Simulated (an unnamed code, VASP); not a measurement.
# One calculation of Te2Pd, two programs

```
CELL_PARAMETERS angstrom
3.80900 0.00000 0.00000
-1.90450 3.29869 0.00000
0.00000 0.00000 32.00000
ATOMIC_POSITIONS crystal
Pd 0.00000 0.00000 0.50000
Te 0.33333 0.66667 0.54461
Te 0.66667 0.33333 0.45539
```

Alike in both runs: task single point; functional PBE; dispersion D3(BJ); k mesh 12 × 12 × 1; occupations gaussian, width 0.01 eV; no spin polarisation.

|  | VASP | unnamed code |
| --- | --- | --- |
| version | VASP 6.6.1 | unnamed code |
| potentials or method | VASP PAW PBE potentials, release 64 (Pd, Te) | scalar-relativistic, plane waves, PAW |
| plane-wave cutoff (eV) | 400 | 420 |
| valence electrons in the cell | 22 | 50 |

The unnamed code gave:

| Quantity | Value |
| --- | --- |
| gap on the k mesh at the Fermi level (eV) | none |
| rms of the force components (eV/Å) | 0.389 |
| work function, face that differs most (eV) | 4.30 |

Q: Which values does VASP return?

A: gap on the k mesh at the Fermi level (eV): none; rms of the force components (eV/Å): 0.383; work function, face that differs most (eV): 4.30.

Atom by atom the forces differ by 0.006 eV/Å (rms over components). A gap of «none» marks a metal or a gap that the smearing closes. VASP's potentials hold 22 valence electrons a cell and the unnamed code's 50, so a difference there can come from the potentials and not from the codes.

Spin-orbit coupling is off throughout.

Cost of the runs:

|  | VASP | unnamed code |
| --- | --- | --- |
| wall time | not given | 16 s |
| run on | 1 core | 1 thread |
| processor | Intel Xeon 8481C | Intel Xeon Platinum 8488C (Sapphire Rapids) |
| launch command | `mpirun -np 1 vasp_std > vasp.out` | `dft run input.yaml --threads 1 --pin off --max-ram 3072MiB --backend cpu --events-out ev --progress --plain --runs-dir out` |

Each time is that of a single run on a shared host, so it is rough. A time includes anything else that the run computed. The unnamed code was a development build.
